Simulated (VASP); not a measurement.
# Sb (P6_3/mmc) in VASP: single point with revPBE

Aim: the single point of Sb with revPBE.

Everything below comes from runs of VASP 6.6.1. Logs are shortened: lines on timing, memory, paths and dates and some standing lists are left out, and cuts for length are marked.

## (1) The cell of the first run

The structure is hexagonal, space group P6_3/mmc (No. 194). The conventional cell has a = 3.386 Å, b = 3.386 Å, c = 5.609 Å, α = 90.00°, β = 90.00°, γ = 120.00°. Sb (site symmetry -6m2) has 12 Sb at 3.39 to 3.42 Å within 4.5 Å.

This isn't the form of Sb at room conditions, which is rhombohedral.

## (2) Single point, revPBE

File INCAR:

```
ALGO = Normal
EDIFF = 1E-6
ENCUT = 500
GGA = RE
GGA_COMPAT = False
ISIF = 2
ISMEAR = -1
LASPH = True
LCHARG = False
LREAL = False
LWAVE = False
NBANDS = 12
NELM = 120
PREC = Accurate
SIGMA = 0.1
```

File KPOINTS:

```
k-points
0
Gamma
  11 11 6
```

File POSCAR:

```
Sb
1.0
    3.3859389865      0.0000000000      0.0000000000
   -1.6929694932      2.9323091780      0.0000000000
    0.0000000000      0.0000000000      5.6091699800
Sb
2
Direct
    0.3333333333      0.6666666667      0.2500000000
    0.6666666667      0.3333333333      0.7500000000
```

Potentials or basis: VASP PAW PBE potentials, release 64 (Sb).

Started as:

```console
$ cat potpaw_PBE.64/Sb/POTCAR > POTCAR
$ mpirun -np 1 vasp_std > vasp.out
```

OUTCAR:

```text
EDIFF = 1E-6
   ENCUT = 500
   GGA = RE
   ISIF = 2
   ISMEAR = -1
   LASPH = True
   LREAL = False
   NELM = 120
   PREC = Accurate

 ion  position               nearest neighbor table
   1  0.333  0.667  0.250-   2 3.42   2 3.42   2 3.42   2 3.42   2 3.42   2 3.42
   2  0.667  0.333  0.750-   1 3.42   1 3.42   1 3.42   1 3.42   1 3.42   1 3.42

  LATTYP: Found a hexagonal cell.
 ALAT       =     3.3859389865
 C/A-ratio  =     1.6566069272

  Lattice vectors:

 A1 = (   3.3859389865,   0.0000000000,   0.0000000000)
 A2 = (  -1.6929694932,   2.9323091780,   0.0000000000)
 A3 = (   0.0000000000,   0.0000000000,   5.6091699800)

Analysis of symmetry for initial positions (statically):
=====================================================================
 Subroutine PRICEL returns:
 Original cell was already a primitive cell.

 Routine SETGRP: Setting up the symmetry group for a
 hexagonal supercell.

 Subroutine GETGRP returns: Found 24 space group operations
 (whereof 12 operations were pure point group operations)
 out of a pool of 24 trial point group operations.

The static configuration has the point symmetry D_3d.
 The point group associated with its full space group is D_6h.

Analysis of symmetry for dynamics (positions and initial velocities):
=====================================================================
 Subroutine PRICEL returns:
 Original cell was already a primitive cell.

 Routine SETGRP: Setting up the symmetry group for a
 hexagonal supercell.

 Subroutine GETGRP returns: Found 24 space group operations
 (whereof 12 operations were pure point group operations)
 out of a pool of 24 trial point group operations.

The dynamic configuration has the point symmetry D_3d.
 The point group associated with its full space group is D_6h.

 Subroutine INISYM returns: Found 24 space group operations
 (whereof 12 operations are pure point group operations),
 and found     1 'primitive' translations

----------------------------------------------------------------------------------------

                                     Primitive cell

  volume of cell :      55.6913

  direct lattice vectors                    reciprocal lattice vectors
     3.385938986  0.000000000  0.000000000     0.295339049  0.170514079  0.000000000
    -1.692969493  2.932309178  0.000000000     0.000000000  0.341028159  0.000000000
     0.000000000  0.000000000  5.609169980     0.000000000  0.000000000  0.178279497

  length of vectors
     3.385938986  3.385938986  5.609169980     0.341028159  0.341028159  0.178279497
[... 91 lines left out ...]
   PSTRESS=    0.0 pullay stress
   NELECT =      10.0000    total number of electrons
   NUPDOWN=      -1.0000    fix difference up-down
   EMIN   =  10.00;   EMAX   =-10.00  energy-range for DOS
   EFERMI =   0.00;   METHOD = LEGACY
   ISMEAR =    -1;   SIGMA  =   0.10  broadening in eV -4-tet -1-fermi 0-gaus
   EFERMI_NEDOS =   21; number of points for ismear=-14 and -15
   IALGO  =     38    algorithm
   IMIX   =      4    mixing-type and parameters
     AMIX     =   0.40;   BMIX     =  1.00
     AMIX_MAG =   1.60;   BMIX_MAG =  1.00
  volume/ion in A,a.u.               =      27.85       187.91
  Fermi-wavevector in a.u.,A,eV,Ry     =   0.923590  1.745331 11.606009  0.853018
  Thomas-Fermi vector in A             =   2.049243
   LORBIT       =      0    0 simple, 1 ext, 2 COOP (PROOUT), +10 PAW based schemes
   GGA     = RE    functional components
   LHFCALC =     F    Hartree Fock is set to
   AEXX    =    0.0000 exact exchange contribution
   IVDW    =     0    specifies the selected vdW correction
   LEPSILON=     F    determine dielectric tensor
   LRPA    =     F    only Hartree local field effects (RPA)
 non-spin polarized calculation
  energy-cutoff  :      500.00
  volume of cell :       55.69
 maximum number of plane-waves:      1427
 NGX is ok and might be reduce to    28

 number of electron      10.0000000 magnetization

 Free energy of the ion-electron system (eV)
  ---------------------------------------------------
  ext. energy  EPLUGINS =         0.00000000
  ---------------------------------------------------
  free energy    TOTEN  =        -7.10822849 eV

  energy without entropy =       -7.07202049  energy(sigma->0) =       -7.09012449

 E-fermi :   8.2115     XC(G=0): -10.0556

 val. band max:        8.1949037734   @ k =   0.4545   0.0000   0.3333
 cond. band min:       8.2566105465   @ k =   0.1818  -0.0000   0.1667
 fundamental gap:      0.0617067732
 Fermi energy:         8.2114541911

 k-point     1 :       0.0000    0.0000    0.0000
  band No.  band energies     occupation
      1      -4.4928      2.00000
      2      -1.0430      2.00000
      3       2.5394      2.00000
      4      11.7574      0.00000
      5      11.7574      0.00000
      6      13.1342      0.00000
      7      13.2535      0.00000
      8      13.2535      0.00000
      9      15.8660      0.00000
     10      17.0507      0.00000
     11      18.0001      0.00000
     12      18.0001      0.00000
[... 331 lines left out ...]
 k-point    24 :       0.1818    0.0909    0.1667
  band No.  band energies     occupation
      1      -3.3773      2.00000
      2      -0.6820      2.00000
      3       4.2488      2.00000
      4       7.1613      1.99994
      5       8.5821      0.04797
      6       9.8863      0.00000
      7      11.4651      0.00000
      8      11.9723      0.00000
      9      15.1435      0.00000
     10      15.9689      0.00000
     11      16.5996      0.00000
     12      17.6658      0.00000

 [... further k-points ...]

------------------------ aborting loop because EDIFF is reached ----------------------------------------

  FORCE on cell =-STRESS in cart. coord.  units (eV):
  Direction    XX          YY          ZZ          XY          YZ          ZX
  --------------------------------------------------------------------------------------
  -------------------------------------------------------------------------------------
  Total       -0.0668031     -0.0668031     -0.0505851     -0.0000000     -0.0000000      0.0000000
  in kB       -1.9218505     -1.9218505     -1.4552766     -0.0000000     -0.0000000      0.0000000
  external PRESSURE =      -1.7663258 kB  Pullay stress =       0.0000000 kB

 VOLUME and BASIS-vectors are now :
 -----------------------------------------------------------------------------
  energy-cutoff  :      500.00
  volume of cell :       55.69
      direct lattice vectors                 reciprocal lattice vectors
     3.385938986  0.000000000  0.000000000     0.295339049  0.170514079  0.000000000
    -1.692969493  2.932309178  0.000000000     0.000000000  0.341028159  0.000000000
     0.000000000  0.000000000  5.609169980     0.000000000  0.000000000  0.178279497

 POSITION                                       TOTAL-FORCE (eV/Angst)
 -----------------------------------------------------------------------------------
     -0.00000      1.95487      1.40229         0.000000      0.000000      0.000000
      1.69297      0.97744      4.20688        -0.000000     -0.000000      0.000000
 -----------------------------------------------------------------------------------
    total drift:                               -0.000000      0.000000     -0.000000

  FREE ENERGIE OF THE ION-ELECTRON SYSTEM (eV)
  ---------------------------------------------------
  free  energy   TOTEN  =        -7.1082284878 eV

  energy  without entropy=       -7.0720204870  energy(sigma->0) =       -7.09012449
```

OSZICAR:

```text
N       E                     dE             d eps       ncg     rms          rms(c)
DAV:   1     0.340769222154E+02    0.34077E+02   -0.35234E+03  1536   0.644E+02
DAV:   2    -0.526877531201E+01   -0.39346E+02   -0.37917E+02  2112   0.106E+02
DAV:   3    -0.710132863621E+01   -0.18326E+01   -0.18095E+01  1956   0.253E+01
DAV:   4    -0.711635553765E+01   -0.15027E-01   -0.15025E-01  1772   0.274E+00
DAV:   5    -0.711650846788E+01   -0.15293E-03   -0.15293E-03  1820   0.311E-01    0.234E+00
DAV:   6    -0.711089962853E+01    0.56088E-02   -0.44097E-03  1736   0.362E-01    0.132E+00
DAV:   7    -0.710814913493E+01    0.27505E-02   -0.87869E-03  1644   0.513E-01    0.640E-02
DAV:   8    -0.710822789928E+01   -0.78764E-04   -0.19439E-04  1864   0.983E-02    0.142E-02
DAV:   9    -0.710822904487E+01   -0.11456E-05   -0.48361E-06  1720   0.158E-02    0.277E-03
DAV:  10    -0.710822848780E+01    0.55707E-06   -0.26260E-07  1108   0.366E-03
   1 F= -.71082285E+01 E0= -.70901245E+01  d E =-.362080E-01
```

It took 28 s on 1 thread of Intel Xeon 8481C, shared host; peak memory 0.19 GiB.

What came out:

| Property | Result |
| --- | --- |
| Free energy | -7.1082 eV |
| Pressure | -0.2 GPa |
| Band gap on the k mesh | zero (bands 5 and 6 overlap by 7.05 eV) |

Caveat: the PAW data sets were made with another functional, which shifts forces and pressure a little; spin-orbit coupling is left out, which moves the levels of the heavy elements.

The gap in the log of VASP goes by the Fermi energy; the results here count the filled bands.